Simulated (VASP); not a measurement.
Set up this calculation in VASP 6.6.1, as the native input.

```yaml
Task: single point
Functional: PBE
Potentials_or_basis: VASP PAW PBE potentials, release 64 (Ac, I)
Cutoff: 520 eV
k_mesh: 8 × 8 × 8
Occupations: gaussian, width 0.05 eV
Spin: no spin polarisation
Dipole_correction: no
Further_INCAR_settings: ALGO = Fast; EDIFF = 1e-06; NBANDS = 20
```

The structure of AcI2 lies in POSCAR:

```
AcI2
1.0
    0.0000000000      4.1409377908      4.1409377908
    4.1409377908      0.0000000000      4.1409377908
    4.1409377908      4.1409377908      0.0000000000
Ac I
1 2
Direct
    0.0000000000      0.0000000000      0.0000000000
    0.2500000000      0.2500000000      0.2500000000
    0.7500000000      0.7500000000      0.7500000000
```

These files were run (other wordings do the same):

INCAR

```
ALGO = Fast ; EDIFF = 1E-6
ENCUT = 520 ; GGA = PE
ISIF = 2 ; ISMEAR = 0
LASPH = True ; LCHARG = False
LREAL = False ; LWAVE = False
NBANDS = 20 ; NELM = 100
PREC = Accurate ; SIGMA = 0.05
```

KPOINTS

```
k-points
0
Gamma
  8 8 8
```

Potentials or basis: VASP PAW PBE potentials, release 64 (Ac, I).

Launch:

```bash
$ cat potpaw_PBE.64/Ac/POTCAR potpaw_PBE.64/I/POTCAR > POTCAR
$ mpirun -np 1 vasp_std > vasp.out
```

It gave:

| Quantity | Value |
| --- | --- |
| Pressure | -2.1 GPa |
| Band gap on the k mesh | zero (an odd number of electrons rules out a gap without spin polarisation) |

Caveat: spin-orbit coupling is left out, which moves the levels of the heavy elements; an odd number of electrons without spin polarisation forces a metal; a magnetic or distorted state may lie lower.

It took 2 min on 1 thread of Intel(R) Xeon(R) 6975P-C (Granite Rapids), with other jobs on the host, peak memory 0.38 GiB.
